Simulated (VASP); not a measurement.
# MoSe2 in VASP: notebook

MoSe2 is run at these levels: PBE+D3(BJ); tasks: single point.

Program: VASP 6.6.1. These are calculated values, not measurements. Logs are shortened: lines on timing, memory, paths and dates and some standing lists are left out, and cuts for length are marked.

## 1. The cell of the first run

The cell holds a slab with vacuum, 3 atoms: a = 3.288 Å, b = 3.288 Å, c = 32.000 Å, α = 90.00°, β = 90.00°, γ = 120.00°.

## 2. Single point, PBE+D3(BJ)

Contents of INCAR:

```
SYSTEM = MoSe2
PREC = Accurate
ENCUT = 400
EDIFF = 1E-6
ISMEAR = 0
SIGMA = 0.1
LREAL = .FALSE.
LASPH = .TRUE.
NELM = 120
ALGO = Normal
ISIF = 2
LWAVE = .FALSE.
LCHARG = .FALSE.
LDIPOL = .TRUE.
IDIPOL = 3
DIPOL = 0.5 0.5 0.500
GGA = PE
IVDW = 12
NBANDS = 20
GGA_COMPAT = .FALSE.
NELMDL = -8
```

Contents of KPOINTS:

```
regular mesh
0
G
  15 15 1
  0 0 0
```

Contents of POSCAR:

```
MoSe2
1.0
    3.2880000000      0.0000000000      0.0000000000
   -1.6440000000      2.8474915277      0.0000000000
    0.0000000000      0.0000000000     32.0000000000
Mo Se
1 2
Direct
    0.0000000000      0.0000000000      0.5000000000
    0.3333333333      0.6666666667      0.5577812500
    0.6666666667      0.3333333333      0.4422187500
```

Potentials or basis: VASP PAW PBE potentials, release 64 (Mo_sv, Se).

Launch:

```bash
$ cat potpaw_PBE.64/Mo_sv/POTCAR potpaw_PBE.64/Se/POTCAR > POTCAR
$ mpirun -np 1 vasp_std > vasp.out
```

OUTCAR:

```text
SYSTEM = MoSe2
   PREC = Accurate
   ENCUT = 400
   EDIFF = 1E-6
   ISMEAR = 0
   LREAL = .FALSE.
   LASPH = .TRUE.
   NELM = 120
   ISIF = 2
   GGA = PE
   IVDW = 12
   NELMDL = -8
 IVDW          = 12

 ion  position               nearest neighbor table
   1  0.000  0.000  0.500-   2 2.65   3 2.65   3 2.65   2 2.65   3 2.65   2 2.65
   2  0.333  0.667  0.558-   1 2.65   1 2.65   1 2.65
   3  0.667  0.333  0.442-   1 2.65   1 2.65   1 2.65

  LATTYP: Found a hexagonal cell.
 ALAT       =     3.2880000000
 C/A-ratio  =     9.7323600973

  Lattice vectors:

 A1 = (   3.2880000000,   0.0000000000,   0.0000000000)
 A2 = (  -1.6440000000,   2.8474915277,   0.0000000000)
 A3 = (   0.0000000000,   0.0000000000,  32.0000000000)

Analysis of symmetry for initial positions (statically):
=====================================================================
 Subroutine PRICEL returns:
 Original cell was already a primitive cell.

 Routine SETGRP: Setting up the symmetry group for a
 hexagonal supercell.

 Subroutine GETGRP returns: Found 12 space group operations
 (whereof 12 operations were pure point group operations)
 out of a pool of 24 trial point group operations.

The static configuration has the point symmetry D_3d.

Analysis of symmetry for dynamics (positions and initial velocities):
=====================================================================
 Subroutine PRICEL returns:
 Original cell was already a primitive cell.

 Routine SETGRP: Setting up the symmetry group for a
 hexagonal supercell.

 Subroutine GETGRP returns: Found 12 space group operations
 (whereof 12 operations were pure point group operations)
 out of a pool of 24 trial point group operations.

The dynamic configuration has the point symmetry D_3d.

 Subroutine INISYM returns: Found 12 space group operations
 (whereof 12 operations are pure point group operations),
 and found     1 'primitive' translations

----------------------------------------------------------------------------------------

                                     Primitive cell

  volume of cell :     299.6017

  direct lattice vectors                    reciprocal lattice vectors
     3.288000000  0.000000000  0.000000000     0.304136253  0.175593148  0.000000000
    -1.644000000  2.847491528  0.000000000     0.000000000  0.351186295  0.000000000
     0.000000000  0.000000000 32.000000000     0.000000000  0.000000000  0.031250000

  length of vectors
     3.288000000  3.288000000 32.000000000     0.351186295  0.351186295  0.031250000

  position of ions in fractional coordinates (direct lattice)
     0.000000000  0.000000000  0.500000000
     0.333333333  0.666666667  0.557781250
     0.666666667  0.333333333  0.442218750

  ion indices of the primitive-cell ions
   primitive index   ion index
                 1           1
                 2           2
                 3           3

----------------------------------------------------------------------------------------

 KPOINTS: regular mesh

Automatic generation of k-mesh.
 Grid dimensions read from file:
 generate k-points for:   15   15    1

 Generating k-lattice:

  Cartesian coordinates                     Fractional coordinates (reciprocal lattice)
     0.020275750  0.011706210  0.000000000     0.066666667  0.000000000  0.000000000
     0.000000000  0.023412420  0.000000000     0.000000000  0.066666667  0.000000000
     0.000000000  0.000000000  0.031250000     0.000000000  0.000000000  1.000000000

  Length of vectors
     0.023412420  0.023412420  0.031250000

  Shift w.r.t. Gamma in fractional coordinates (k-lattice)
     0.000000000  0.000000000  0.000000000

 Subroutine IBZKPT returns following result:
 ===========================================

 Found     27 irreducible k-points:

 Following reciprocal coordinates:
            Coordinates               Weight
  0.000000  0.000000  0.000000      1.000000
  0.066667  0.000000  0.000000      6.000000
  0.133333  0.000000  0.000000      6.000000
  0.200000 -0.000000  0.000000      6.000000
  0.266667  0.000000  0.000000      6.000000
  0.333333  0.000000  0.000000      6.000000
[... 16 lines left out ...]
  0.333333  0.200000  0.000000     12.000000
  0.400000  0.200000  0.000000      6.000000
 [... further k-points ...]
   k-points           NKPTS =     27   k-points in BZ     NKDIM =     27   number of bands    NBANDS=     20
   number of dos      NEDOS =    301   number of ions     NIONS =      3
   total plane-waves  NPLWV = 120960
   dimension x,y,z NGX =    24 NGY =   24 NGZ =  210
   dimension x,y,z NGXF=    48 NGYF=   48 NGZF=  420
   ions per type =               1   2
   NGX,Y,Z   is equivalent  to a cutoff of  12.13, 12.13, 10.91 a.u.
   NGXF,Y,Z  is equivalent  to a cutoff of  24.27, 24.27, 21.82 a.u.
 SYSTEM =  MoSe2
   PREC   = accura    normal or accurate (medium, high low for compatibility)
   ISTART =      0    job   : 0-new  1-cont  2-samecut
   ICHARG =      2    charge: 1-file 2-atom 10-const
   ISPIN  =      1    spin polarized calculation?
   LNONCOLLINEAR =      F non collinear calculations
   LSORBIT =      F    spin-orbit coupling
   LASPH  =      T    aspherical Exc in radial PAW
   ENCUT  =  400.0 eV  29.40 Ry    5.42 a.u.   5.36  5.36 52.18*2*pi/ulx,y,z
   NELM   =    120;   NELMIN=  2; NELMDL= -8     # of ELM steps
   EDIFF  = 0.1E-05   stopping-criterion for ELM
   LREAL  =      F    real-space projection
[... 7 lines left out ...]
   TEBEG  =    0.0;   TEEND  =   0.0 temperature during run
   PSTRESS=    0.0 pullay stress
   NELECT =      26.0000    total number of electrons
   NUPDOWN=      -1.0000    fix difference up-down
   EMIN   =  10.00;   EMAX   =-10.00  energy-range for DOS
   EFERMI =   0.00;   METHOD = LEGACY
   ISMEAR =     0;   SIGMA  =   0.10  broadening in eV -4-tet -1-fermi 0-gaus
   EFERMI_NEDOS =   21; number of points for ismear=-14 and -15
   IALGO  =     38    algorithm
   IMIX   =      4    mixing-type and parameters
     AMIX     =   0.40;   BMIX     =  1.00
     AMIX_MAG =   1.60;   BMIX_MAG =  1.00
  volume/ion in A,a.u.               =      99.87       673.94
  Fermi-wavevector in a.u.,A,eV,Ry     =   0.724799  1.369672  7.147607  0.525334
  Thomas-Fermi vector in A             =   1.815360
   LORBIT       =      0    0 simple, 1 ext, 2 COOP (PROOUT), +10 PAW based schemes
   GGA     = PE    functional components
   LHFCALC =     F    Hartree Fock is set to
   AEXX    =    0.0000 exact exchange contribution
   IVDW    =    12    specifies the selected vdW correction
   LEPSILON=     F    determine dielectric tensor
   LRPA    =     F    only Hartree local field effects (RPA)
 non-spin polarized calculation
 Gauss-broadening in eV      SIGMA  =   0.10
  energy-cutoff  :      400.00
  volume of cell :      299.60
 maximum number of plane-waves:      5497
 NGX is ok and might be reduce to    24
   NGX = 11   NGY = 11   NGZ =105

 number of electron      26.0000005 magnetization

 dipolmoment           0.000000      0.000000     -0.000000 electrons x Angstroem

 Free energy of the ion-electron system (eV)
  ---------------------------------------------------
  ext. energy  EPLUGINS =         0.00000000
  ---------------------------------------------------
  free energy    TOTEN  =       -19.08249949 eV

  energy without entropy =      -19.07757838  energy(sigma->0) =      -19.08003894

 E-fermi :  -2.3834     XC(G=0):  -2.6052

 val. band max:       -2.4164825632   @ k =   0.2000   0.2000   0.0000
 cond. band min:      -2.2667495004   @ k =   0.2000   0.1333   0.0000
 fundamental gap:      0.1497330627
 Fermi energy:        -2.3833677732

 k-point     1 :       0.0000    0.0000    0.0000
  band No.  band energies     occupation
      1     -63.9195      2.00000
      2     -37.9900      2.00000
      3     -37.8683      2.00000
      4     -37.8683      2.00000
      5     -16.8605      2.00000
      6     -16.2670      2.00000
[... 12 lines left out ...]
     19       1.8638      0.00000
     20       2.3160      0.00000

 k-point     2 :       0.0667    0.0000    0.0000
  band No.  band energies     occupation
      1     -63.9186      2.00000
      2     -37.9882      2.00000
      3     -37.8788      2.00000
      4     -37.8709      2.00000
      5     -16.7996      2.00000
      6     -16.2279      2.00000
[... 12 lines left out ...]
     19       1.9618      0.00000
     20       2.4027      0.00000

 k-point     3 :       0.1333    0.0000    0.0000
  band No.  band energies     occupation
      1     -63.9158      2.00000
      2     -37.9826      2.00000
      3     -37.9085      2.00000
      4     -37.8779      2.00000
      5     -16.6216      2.00000
      6     -16.1137      2.00000
[... 12 lines left out ...]
     19       2.2306      0.00000
     20       2.6551      0.00000

 k-point     4 :       0.2000   -0.0000    0.0000
  band No.  band energies     occupation
      1     -63.9117      2.00000
      2     -37.9745      2.00000
      3     -37.9519      2.00000
      4     -37.8881      2.00000
      5     -16.3416      2.00000
      6     -15.9340      2.00000
[... 12 lines left out ...]
     19       2.6524      0.00000
     20       3.0652      0.00000

 k-point     5 :       0.2667    0.0000    0.0000
  band No.  band energies     occupation
      1     -63.9070      2.00000
      2     -38.0017      2.00000
      3     -37.9650      2.00000
      4     -37.9000      2.00000
      5     -15.9911      2.00000
      6     -15.7034      2.00000
[... 12 lines left out ...]
     19       3.1934      0.00000
     20       3.6061      0.00000

 k-point     6 :       0.3333    0.0000    0.0000
  band No.  band energies     occupation
      1     -63.9026      2.00000
      2     -38.0485      2.00000
      3     -37.9560      2.00000
      4     -37.9113      2.00000
      5     -15.6373      2.00000
      6     -15.4305      2.00000
[... 12 lines left out ...]
     19       3.5913      0.00000
     20       3.8895      0.00000

 k-point     7 :       0.4000    0.0000    0.0000
  band No.  band energies     occupation
      1     -63.8991      2.00000
      2     -38.0851      2.00000
      3     -37.9490      2.00000
      4     -37.9200      2.00000
      5     -15.3817      2.00000
      6     -15.1290      2.00000
[... 12 lines left out ...]
     19       3.3388      0.00000
     20       4.3885      0.00000
[... 277 lines left out ...]
 k-point    20 :       0.4000    0.1333    0.0000
  band No.  band energies     occupation
      1     -63.8962      2.00000
      2     -38.0925      2.00000
      3     -37.9497      2.00000
      4     -37.9433      2.00000
      5     -15.1485      2.00000
      6     -14.8855      2.00000
[... 12 lines left out ...]
     19       3.4009      0.00000
     20       5.1705      0.00000

 k-point    21 :       0.2000    0.2000    0.0000
  band No.  band energies     occupation
      1     -63.9015      2.00000
      2     -38.0382      2.00000
      3     -37.9542      2.00000
      4     -37.9357      2.00000
      5     -15.5133      2.00000
      6     -15.4071      2.00000
[... 12 lines left out ...]
     19       3.9593      0.00000
     20       4.0215      0.00000

 k-point    22 :       0.2667    0.2000    0.0000
  band No.  band energies     occupation
      1     -63.8982      2.00000
      2     -38.0604      2.00000
      3     -37.9571      2.00000
      4     -37.9469      2.00000
      5     -15.2305      2.00000
      6     -15.1662      2.00000
[... 12 lines left out ...]
     19       4.1173      0.00000
     20       4.4117      0.00000

 k-point    23 :       0.3333    0.2000    0.0000
  band No.  band energies     occupation
      1     -63.8959      2.00000
      2     -38.0744      2.00000
      3     -37.9720      2.00000
      4     -37.9427      2.00000
      5     -15.0793      2.00000
      6     -14.9258      2.00000
[... 12 lines left out ...]
     19       3.7755      0.00000
     20       4.9595      0.00000

 k-point    24 :       0.4000    0.2000    0.0000
  band No.  band energies     occupation
      1     -63.8951      2.00000
      2     -38.0791      2.00000
      3     -37.9775      2.00000
      4     -37.9412      2.00000
      5     -15.0254      2.00000
      6     -14.8325      2.00000
[... 12 lines left out ...]
     19       3.5625      0.00000
     20       5.5406      0.00000

 [... further k-points ...]

------------------------ aborting loop because EDIFF is reached ----------------------------------------

 vacuum level on the upper side and lower side of the slab       (xc-potential included)        -0.007        -0.007

 Edisp (eV)   -0.99972

 E8    (eV) :    -0.4589

  FORCE on cell =-STRESS in cart. coord.  units (eV):
  Direction    XX          YY          ZZ          XY          YZ          ZX
  --------------------------------------------------------------------------------------
  -------------------------------------------------------------------------------------
  Total      -3.28424    -3.28424    -6.07017     0.00000    -0.00000     0.00000
  in kB     -17.56312   -17.56312   -32.46141     0.00000    -0.00000     0.00000
  external pressure =      -22.53 kB  Pullay stress =        0.00 kB

 VOLUME and BASIS-vectors are now :
 -----------------------------------------------------------------------------
  energy-cutoff  :      400.00
  volume of cell :      299.60
      direct lattice vectors                 reciprocal lattice vectors
     3.288000000  0.000000000  0.000000000     0.304136253  0.175593148  0.000000000
    -1.644000000  2.847491528  0.000000000     0.000000000  0.351186295  0.000000000
     0.000000000  0.000000000 32.000000000     0.000000000  0.000000000  0.031250000

 POSITION                                       TOTAL-FORCE (eV/Angst)
 -----------------------------------------------------------------------------------
      0.00000      0.00000     16.00000         0.000000      0.000000     -0.000000
     -0.00000      1.89833     17.84900         0.000000     -0.000000     -1.609818
      1.64400      0.94916     14.15100        -0.000000      0.000000      1.609818
 -----------------------------------------------------------------------------------
    total drift:                                0.000000     -0.000000     -0.000000

  FREE ENERGIE OF THE ION-ELECTRON SYSTEM (eV)
  ---------------------------------------------------
  free  energy   TOTEN  =       -20.0822144975 eV

  energy  without entropy=      -20.0772933902  energy(sigma->0) =      -20.07975394

 vacuum level on the upper side and lower side of the slab         2.296         2.296
```

Wall time 3.4 min (1 thread of Intel Xeon 8481C, shared host); peak memory 0.38 GiB.

What came out:

- Free energy: -20.0822 eV
- Largest force: 1.610 eV/Å
- Band gap on the k mesh: zero (bands 13 and 14 overlap by 0.27 eV)
- Dispersion energy per atom: -0.333 eV

Forces on the atoms (eV/Å):
```
Mo   0.000  0.000  0.000
Se   0.000  0.000 -1.610
Se   0.000  0.000  1.610
```

## 3. Single point, PBE+D3(BJ)

This run uses another cell than the first one.

Contents of INCAR:

```
  PREC = Accurate
  ENCUT = 400
  EDIFF = 1E-6
  ISMEAR = 0
  SIGMA = 0.1
  LREAL = False
  LASPH = True
  NELM = 120
  ALGO = Normal
  ISIF = 2
  LWAVE = False
  LCHARG = False
  LDIPOL = True
  IDIPOL = 3
  DIPOL = 0.5 0.5 0.500
  GGA = PE
  IVDW = 12
  NBANDS = 20
  GGA_COMPAT = False
  NELMDL = -8
```

Contents of KPOINTS:

```
Automatic mesh
0
Gamma
  15 15 1
```

Contents of POSCAR:

```
MoSe2
1.0
    3.1800000000      0.0000000000      0.0000000000
   -1.5900000000      2.7539607840      0.0000000000
    0.0000000000      0.0000000000     32.0000000000
Mo Se
1 2
Direct
    0.0000000000      0.0000000000      0.5000000000
    0.3333333333      0.6666666667      0.5530781250
    0.6666666667      0.3333333333      0.4469218750
```

Potentials or basis: VASP PAW PBE potentials, release 64 (Mo_sv, Se).

Launch:

```bash
$ cat potpaw_PBE.64/Mo_sv/POTCAR potpaw_PBE.64/Se/POTCAR > POTCAR
$ mpirun -np 1 vasp_std > vasp.out
```

Run time: 2.2 min. Hardware: 1 thread of Intel Xeon 8481C, shared host; peak memory 0.37 GiB.

The run converged. Its results:

```
Free energy                : -20.2434 eV
Largest force              : 1.015 eV/Å
Band gap on the k mesh     : zero (bands 13 and 14 overlap by 0.30 eV)
Dispersion energy per atom : -0.369 eV
```

Forces on the atoms (eV/Å):
```
Mo   0.000  0.000  0.000
Se   0.000  0.000  1.015
Se   0.000  0.000 -1.015
```

Levels at points of the mesh, in eV from the Fermi level:
```csv
k point,band 11,band 12,band 13,band 14,band 15,band 16
"(0.00, 0.00, 0.00)",-1.50,-0.79,-0.79,0.81,0.81,3.67
```

The gap in the log of VASP goes by the Fermi energy; the results here count the filled bands.